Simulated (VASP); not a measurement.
Here is a VASP 6.6.1 calculation.

File INCAR:

```
PREC = Accurate
ENCUT = 520
EDIFF = 1E-7
ISMEAR = -1
SIGMA = 0.05
LREAL = False
LASPH = True
NELM = 150
ALGO = Normal
ISIF = 2
LWAVE = False
LCHARG = False
ISPIN = 2
MAGMOM = 1 1 1 0
LORBIT = 11
LMAXMIX = 4
GGA = PS
NBANDS = 28
```

Contents of KPOINTS:

```
regular mesh
0
Gamma
  8 8 8
```

POSCAR

```
AlNi3
1.0
    3.5230547267      0.0000000000      0.0000000000
    0.0000000000      3.5230547267      0.0000000000
    0.0000000000      0.0000000000      3.3821325376
Ni Al
3 1
Direct
    0.5000000000      0.5000000000      0.0000000000
    0.5000000000      0.0000000000      0.5000000000
    0.0000000000      0.5000000000      0.5000000000
    0.0000000000      0.0000000000      0.0000000000
```

Potentials or basis: VASP PAW PBE potentials, release 64 (Ni, Al).

Launch:

```sh
$ cat potpaw_PBE.64/Ni/POTCAR potpaw_PBE.64/Al/POTCAR > POTCAR
$ mpirun -np 1 vasp_std > vasp.out
```

Q: Estimate the net moment.

A: 0.56 μB per cell.

Q: Estimate the pressure.

A: 8.4 GPa.

Q: Predict the site moments.

A: Ni +0.20, +0.19 (each value once); Al -0.01 μB.

Stress tensor (GPa, compression positive):
```
 7.23  0.00  0.00
 0.00  7.23  0.00
 0.00  0.00 10.80
```

Caveat: the cell stands under pressure; the PAW data sets were made with another functional, which shifts forces and pressure a little.

The PBEsol single point behind this (4 atoms in its input) took 90 s of wall time on one MPI rank of Intel Xeon 6975P-C (Granite Rapids). The host was shared with other jobs.
